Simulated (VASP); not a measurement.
# WS2 in VASP: single point with PBE

Aim: the single point of WS2 with PBE.

All numbers are computed with VASP 6.6.1; they aren't measurements. Logs are shortened: lines on timing, memory, paths and dates and some standing lists are left out, and cuts for length are marked.

## 1. The cell of the first run

The cell holds a slab with vacuum, 6 atoms: a = 3.170 Å, b = 3.170 Å, c = 43.900 Å, α = 90.00°, β = 90.00°, γ = 120.00°.

## 2. Single point, PBE, non-collinear spin, zero start, spin-orbit coupling

INCAR

```
SYSTEM = WS2
  PREC = Accurate
  ENCUT = 400
  EDIFF = 1E-6
  ISMEAR = 0
  SIGMA = 0.01
  LREAL = .False.
  LASPH = .True.
  NELM = 200
  ALGO = Normal
  ISIF = 2
  LWAVE = .False.
  LCHARG = .False.
  MAGMOM = 0 0 0 0 0 0 0 0 0 0 0 0 0 0 0 0 0 0
  LORBIT = 11
  LSORBIT = .True.
  GGA_COMPAT = .False.
  LORBMOM = .True.
  LMAXMIX = 4
  LDIPOL = .True.
  IDIPOL = 3
  DIPOL = 0.5 0.5 0.319
  GGA = PE
  NBANDS = 68
  NELMDL = -8
```

KPOINTS

```
regular mesh
0
Gamma
  6 6 1
  0 0 0
```

POSCAR

```
WS2
1.0
    3.1697116889      0.0000000000      0.0000000000
   -1.5848558445      2.7450508453      0.0000000000
    0.0000000000      0.0000000000     43.9001414432
W S
2 4
Direct
    0.3333333333      0.6666666667      0.2476057244
    0.6666666667      0.3333333333      0.3902054325
    0.6666666667      0.3333333333      0.2832082098
    0.6666666667      0.3333333333      0.2120167667
    0.3333333333      0.6666666667      0.4257943902
    0.3333333333      0.6666666667      0.3546029470
```

Potentials or basis: VASP PAW PBE potentials, release 64 (W_sv, S).

The run is started by

```console
> cat potpaw_PBE.64/W_sv/POTCAR potpaw_PBE.64/S/POTCAR > POTCAR
> mpirun -np 1 vasp_ncl > vasp.out
```

OUTCAR:

```text
SYSTEM = WS2
   PREC = Accurate
   ENCUT = 400
   EDIFF = 1E-6
   ISMEAR = 0
   LREAL = .False.
   LASPH = .True.
   NELM = 200
   ISIF = 2
   LORBIT = 11
   LSORBIT = .True.
   GGA = PE
   NELMDL = -8

 ion  position               nearest neighbor table
   1  0.333  0.667  0.248-   4 2.41   4 2.41   4 2.41   3 2.41   3 2.41   3 2.41
   2  0.667  0.333  0.390-   5 2.41   5 2.41   5 2.41   6 2.41   6 2.41   6 2.41
   3  0.667  0.333  0.283-   1 2.41   1 2.41   1 2.41
   4  0.667  0.333  0.212-   1 2.41   1 2.41   1 2.41
   5  0.333  0.667  0.426-   2 2.41   2 2.41   2 2.41
   6  0.333  0.667  0.355-   2 2.41   2 2.41   2 2.41

  LATTYP: Found a hexagonal cell.
 ALAT       =     3.1697116889
 C/A-ratio  =    13.8498847062

  Lattice vectors:

 A1 = (   3.1697116889,   0.0000000000,   0.0000000000)
 A2 = (  -1.5848558445,   2.7450508453,   0.0000000000)
 A3 = (   0.0000000000,   0.0000000000,  43.9001414432)

Analysis of symmetry for initial positions (statically):
=====================================================================
 Subroutine PRICEL returns:
 Original cell was already a primitive cell.

 Routine SETGRP: Setting up the symmetry group for a
 hexagonal supercell.

 Subroutine GETGRP returns: Found 12 space group operations
 (whereof  6 operations were pure point group operations)
 out of a pool of 24 trial point group operations.

The static configuration has the point symmetry C_3v.
 The point group associated with its full space group is D_3d.

Analysis of symmetry for dynamics (positions and initial velocities):
=====================================================================
 Subroutine PRICEL returns:
 Original cell was already a primitive cell.

 Routine SETGRP: Setting up the symmetry group for a
 hexagonal supercell.

 Subroutine GETGRP returns: Found 12 space group operations
 (whereof  6 operations were pure point group operations)
 out of a pool of 24 trial point group operations.

The dynamic configuration has the point symmetry C_3v.
 The point group associated with its full space group is D_3d.

Analysis of structural, dynamic, and magnetic symmetry:
=====================================================================
 Subroutine PRICEL returns:
 Original cell was already a primitive cell.

 Routine SETGRP: Setting up the symmetry group for a
 hexagonal supercell.

 Subroutine GETGRP returns: Found 12 space group operations
 (whereof  6 operations were pure point group operations)
 out of a pool of 24 trial point group operations.

The overall configuration has the point symmetry C_3v.
 The point group associated with its full space group is D_3d.

 Subroutine INISYM returns: Found 12 space group operations
 (whereof  6 operations are pure point group operations),
 and found     1 'primitive' translations

----------------------------------------------------------------------------------------

                                     Primitive cell

  volume of cell :     381.9760

  direct lattice vectors                    reciprocal lattice vectors
     3.169711689  0.000000000  0.000000000     0.315486107  0.182145989  0.000000000
    -1.584855845  2.745050845  0.000000000     0.000000000  0.364291977  0.000000000
     0.000000000  0.000000000 43.900141443     0.000000000  0.000000000  0.022778970

  length of vectors
     3.169711689  3.169711689 43.900141443     0.364291977  0.364291977  0.022778970

  position of ions in fractional coordinates (direct lattice)
     0.333333333  0.666666667  0.247605724
     0.666666667  0.333333333  0.390205432
     0.666666667  0.333333333  0.283208210
     0.666666667  0.333333333  0.212016767
     0.333333333  0.666666667  0.425794390
[... 127 lines left out ...]
      1     -76.2033      1.00000
      2     -76.2033      1.00000
      3     -76.2032      1.00000
      4     -76.2032      1.00000
      5     -46.2714      1.00000
      6     -46.2714      1.00000
[... 458 lines left out ...]
     63       2.1254      0.00000
     64       2.1254      0.00000
 [bands above 64 left out]

------------------------ aborting loop because EDIFF is reached ----------------------------------------

 vacuum level on the upper side and lower side of the slab       (xc-potential included)        -0.142        -0.142

  FORCE on cell =-STRESS in cart. coord.  units (eV):
  Direction    XX          YY          ZZ          XY          YZ          ZX
  --------------------------------------------------------------------------------------
  -------------------------------------------------------------------------------------
  Total        2.0182528      2.0182528      2.4730168     -0.0000000      0.0000000      0.0000000
  in kB        8.4654506      8.4654506     10.3729331     -0.0000000      0.0000000      0.0000000
  external PRESSURE =       9.1012781 kB  Pullay stress =       0.0000000 kB

 VOLUME and BASIS-vectors are now :
 -----------------------------------------------------------------------------
  energy-cutoff  :      400.00
  volume of cell :      381.98
      direct lattice vectors                 reciprocal lattice vectors
     3.169711689  0.000000000  0.000000000     0.315486107  0.182145989  0.000000000
    -1.584855845  2.745050845  0.000000000     0.000000000  0.364291977  0.000000000
     0.000000000  0.000000000 43.900141443     0.000000000  0.000000000  0.022778970

 POSITION                                       TOTAL-FORCE (eV/Angst)
 -----------------------------------------------------------------------------------
     -0.00000      1.83003     10.86993         0.000000     -0.000000     -0.021968
      1.58486      0.91502     17.13007        -0.000000      0.000000      0.021968
      1.58486      0.91502     12.43288         0.000000     -0.000000      0.233293
      1.58486      0.91502      9.30757         0.000000      0.000000     -0.332977
     -0.00000      1.83003     18.69243        -0.000000      0.000000      0.332977
     -0.00000      1.83003     15.56712        -0.000000      0.000000     -0.233293
 -----------------------------------------------------------------------------------
    total drift:                               -0.000000      0.000000     -0.000003

  FREE ENERGIE OF THE ION-ELECTRON SYSTEM (eV)
  ---------------------------------------------------
  free  energy   TOTEN  =       -48.8059772063 eV

  energy  without entropy=      -48.8059772063  energy(sigma->0) =      -48.80597721

 vacuum level on the upper side and lower side of the slab         3.378         3.377

 orbital moment (x)

 # of ion     p       d       tot
 ----------------------------------------
  1        -0.000  -0.000  -0.000
  2        -0.000  -0.000  -0.000
  3        -0.000   0.000  -0.000
  4         0.000   0.000   0.000
  5         0.000   0.000   0.000
  6        -0.000   0.000  -0.000
 ----------------------------------------
            0.000  -0.000   0.000

 orbital moment (y)

 # of ion     p       d       tot
 ----------------------------------------
  1         0.000   0.000   0.000
  2         0.000   0.000   0.000
  3         0.000   0.000   0.000
  4        -0.000   0.000  -0.000
  5        -0.000   0.000  -0.000
  6        -0.000   0.000  -0.000
 ----------------------------------------
           -0.000   0.000   0.000

 orbital moment (z)

 # of ion     p       d       tot
 ----------------------------------------
  1         0.000   0.000   0.000
  2         0.000  -0.000  -0.000
  3         0.000   0.000   0.000
  4         0.000   0.000   0.000
  5         0.000   0.000   0.000
  6         0.000   0.000   0.000
 ----------------------------------------
            0.000  -0.000  -0.000

 Spin-Orbit-Coupling matrix elements

 Ion:    1  E_soc:     -1.4908715
 l=   1
     0.0000000    -0.2213332    -0.2223058
    -0.2213332     0.0000000    -0.2213332
    -0.2223058    -0.2213332     0.0000000
 l=   2
     0.0000000    -0.0051212     0.0000000    -0.0051212    -0.0224127
    -0.0051212     0.0000000    -0.0165994    -0.0043672    -0.0051212
     0.0000000    -0.0165994     0.0000000    -0.0165994     0.0000000
    -0.0051212    -0.0043672    -0.0165994     0.0000000    -0.0051212
    -0.0224127    -0.0051212     0.0000000    -0.0051212     0.0000000
 l=   3
     0.0000000     0.0000000     0.0000000     0.0000000     0.0000000     0.0000000     0.0000000
     0.0000000     0.0000000     0.0000000     0.0000000     0.0000000     0.0000000     0.0000000
     0.0000000     0.0000000     0.0000000     0.0000000     0.0000000     0.0000000     0.0000000
     0.0000000     0.0000000     0.0000000     0.0000000     0.0000000     0.0000000     0.0000000
[... 89 lines left out ...]
 l=   2
     0.0000000     0.0000000     0.0000000     0.0000000     0.0000000
     0.0000000     0.0000000     0.0000000     0.0000000     0.0000000
     0.0000000     0.0000000     0.0000000     0.0000000     0.0000000
     0.0000000     0.0000000     0.0000000     0.0000000     0.0000000
     0.0000000     0.0000000     0.0000000     0.0000000     0.0000000
 l=   3
     0.0000000     0.0000000     0.0000000     0.0000000     0.0000000     0.0000000     0.0000000
     0.0000000     0.0000000     0.0000000     0.0000000     0.0000000     0.0000000     0.0000000
     0.0000000     0.0000000     0.0000000     0.0000000     0.0000000     0.0000000     0.0000000
     0.0000000     0.0000000     0.0000000     0.0000000     0.0000000     0.0000000     0.0000000
     0.0000000     0.0000000     0.0000000     0.0000000     0.0000000     0.0000000     0.0000000
     0.0000000     0.0000000     0.0000000     0.0000000     0.0000000     0.0000000     0.0000000
     0.0000000     0.0000000     0.0000000     0.0000000     0.0000000     0.0000000     0.0000000

 total charge

# of ion       s       p       d       tot
------------------------------------------
    1        2.321   6.334   3.392  12.047
    2        2.321   6.334   3.392  12.047
    3        1.360   2.365   0.000   3.725
    4        1.359   2.366   0.000   3.725
    5        1.359   2.366   0.000   3.725
    6        1.360   2.365   0.000   3.725
--------------------------------------------------
tot         10.078  22.133   6.784  38.995

 magnetization (x)

# of ion       s       p       d       tot
------------------------------------------
    1        0.000  -0.000  -0.000  -0.000
    2        0.000   0.000   0.000   0.000
    3        0.000   0.000   0.000   0.000
    4        0.000   0.000   0.000   0.000
    5        0.000   0.000   0.000   0.000
    6        0.000   0.000   0.000   0.000
--------------------------------------------------
tot          0.000   0.000  -0.000   0.000

 magnetization (y)

# of ion       s       p       d       tot
------------------------------------------
    1        0.000   0.000   0.000   0.000
    2        0.000   0.000   0.000   0.000
    3       -0.000   0.000   0.000   0.000
    4        0.000  -0.000   0.000  -0.000
    5        0.000   0.000   0.000   0.000
    6        0.000  -0.000   0.000  -0.000
--------------------------------------------------
tot         -0.000   0.000   0.000   0.000

 magnetization (z)

# of ion       s       p       d       tot
------------------------------------------
    1       -0.000   0.000  -0.000  -0.000
    2        0.000   0.000  -0.000   0.000
    3        0.000   0.000   0.000   0.000
    4        0.000   0.000   0.000   0.000
    5        0.000   0.000   0.000   0.000
    6        0.000   0.000   0.000   0.000
--------------------------------------------------
tot          0.000   0.000  -0.000  -0.000
```

Wall time 28 min (1 thread of Intel Xeon 8259CL, shared host); peak memory 1 GiB.

What came out:

* Free energy: -48.8060 eV
* Largest force: 0.333 eV/Å
* Net moment: 0.00 μB per cell
* Valence electrons inside the program's atomic spheres: W 12.05; S 3.73

Forces on the atoms (eV/Å):
```
W    0.000  0.000 -0.022
W    0.000  0.000  0.022
S    0.000  0.000  0.233
S    0.000  0.000 -0.333
S    0.000  0.000  0.333
S    0.000  0.000 -0.233
```

Moments on the atoms (μB; x, y, z):
```
W   0.00 0.00 0.00
W   0.00 0.00 0.00
S   0.00 0.00 0.00
S   0.00 0.00 0.00
S   0.00 0.00 0.00
S   0.00 0.00 0.00
```

Caveat: the k points lie up to 0.38 Å⁻¹ apart.
